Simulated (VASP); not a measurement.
## Hf7O16 (a cell with a defect): single point with PBE

The system is Hf7O16 (a cell with a defect).

```
Hf O
1.0
     0.00000    5.06970    5.10173
     5.29432    0.00000    5.10173
     5.29432    5.06970    0.00000
Hf O
7 16
Direct
  0.24204 0.02521 0.00841
  0.29197 0.46565 0.99306
  0.78368 0.98136 0.47791
  0.23042 0.02349 0.49488
  0.71735 0.54503 0.00771
  0.24239 0.49201 0.47795
  0.77047 0.99947 0.95268
  0.00825 0.30480 0.08988
  0.52965 0.88807 0.52123
  0.35053 0.40241 0.72751
  0.91727 0.95371 0.16325
  0.16040 0.36933 0.33461
  0.58530 0.91789 0.83225
  0.35105 0.66257 0.10263
  0.86564 0.11860 0.60816
  0.15888 0.84466 0.39186
  0.63115 0.34322 0.93653
  0.40397 0.08842 0.13502
  0.90666 0.61101 0.67469
  0.16380 0.16622 0.72484
  0.72876 0.69059 0.16502
  0.11466 0.78030 0.83078
  0.57519 0.30057 0.35504
```

```yaml
Program: VASP 6.6.1
Task: single point
Functional: PBE
Potentials_or_basis: VASP PAW PBE potentials, release 64 (Hf_pv, O)
Cutoff: 520 eV
k_mesh: 1 × 1 × 1
Occupations: fermi-dirac, width 0.01 eV
Spin: no spin polarisation
Dipole_correction: no
Charge: -4
Further_INCAR_settings: ALGO = Normal; EDIFF = 1e-06; NBANDS = 100; NELECT = 170.0
```

- Largest force: 0.157 eV/Å

Forces on the atoms (eV/Å):
```
Hf   0.033  0.022  0.020
Hf  -0.036  0.034 -0.022
Hf   0.009 -0.003 -0.041
Hf   0.056 -0.020  0.003
Hf   0.019 -0.004 -0.006
Hf  -0.037  0.012 -0.039
Hf  -0.029  0.009 -0.039
O   -0.068 -0.045 -0.003
O    0.070 -0.068  0.051
O    0.066 -0.050 -0.026
O    0.041 -0.024  0.015
O   -0.072  0.085  0.069
O    0.011  0.024 -0.009
O   -0.001  0.042  0.017
O   -0.079  0.085 -0.071
O    0.024 -0.022 -0.009
O    0.045 -0.009 -0.051
O    0.008 -0.057 -0.008
O    0.034  0.018  0.057
O   -0.030  0.064  0.028
O   -0.085 -0.116  0.062
O    0.001  0.021  0.011
O    0.017  0.003 -0.010
```

Levels at points of the mesh, in eV from the Fermi level:
| k point | band 83 | band 84 | band 85 | band 86 | band 87 | band 88 |
| --- | --- | --- | --- | --- | --- | --- |
| (0.00, 0.00, 0.00) | -0.51 | -0.36 | -0.25 | 4.14 | 4.38 | 4.56 |

It took 97 s on 1 thread of Intel Xeon 8481C (shared host), peak memory 0.39 GiB.

Caveat: the k points lie up to 1.06 Å⁻¹ apart, too coarse for converged energies, forces and pressures; the cell carries a net charge on a neutralising background, which shifts energy and pressure; the cell is charged against a uniform background, so pressure and absolute levels hang on convention; spin-orbit coupling is left out, which moves the levels of the heavy elements.
